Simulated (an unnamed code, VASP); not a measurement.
**ZnOs2 in VASP and in the unnamed code**

```xyz
3
Lattice="4.3673 0.0000 0.0000 -2.1837 3.7822 0.0000 0.0000 0.0000 2.6946" Properties=species:S:1:pos:R:3 pbc="T T T"
Zn    0.0000    0.0000    0.0000
Os    0.0000    2.5215    1.3473
Os    2.1837    1.2607    1.3473
```

Alike in both runs: functional PBE; k mesh 12 × 12 × 18; occupations gaussian, width 0.1 eV; no spin polarisation.

The unnamed code relaxed the structure, and its values are those at the end. VASP's run is a single point on that final structure, the one shown.

|  | VASP | unnamed code |
| --- | --- | --- |
| version | VASP 6.6.1 | unnamed code |
| potentials or method | VASP PAW PBE potentials, release 64 (Zn, Os) | scalar-relativistic, plane waves, PAW |
| plane-wave cutoff (eV) | 520 | 420 |
| valence electrons in the cell | 28 | 44 |

VASP gave:

| Property | Result |
| --- | --- |
| gap on the k mesh at the Fermi level (eV) | none |
| pressure (GPa) | 0.1 |

Q: Estimate the unnamed code's values.

A: gap on the k mesh at the Fermi level (eV): none; pressure (GPa): 0.0.

A gap of «none» marks a metal or a gap that the smearing closes. VASP's potentials hold 28 valence electrons a cell and the unnamed code's 44, so a difference there can come from the potentials and not from the codes.

Neither program's run includes spin-orbit coupling.

Run times:

|  | VASP | unnamed code |
| --- | --- | --- |
| wall time | not given | 25 s |
| run on | 1 core | 1 thread |
| processor | Intel Xeon Platinum 8488C (Sapphire Rapids) | Intel Xeon 6975P-C (Granite Rapids) |
| launch command | `mpirun -np 1 vasp_std > vasp.out` | `dft run input.yaml --threads 1 --pin off --max-ram 2560MiB --backend cpu --events-out ev --progress --plain --runs-dir out` |

Each run was timed once on a shared host, so it is rough. The unnamed code's time covers its whole relaxation, of 4 steps. The unnamed code was a development build. These times show the scale of the cost.
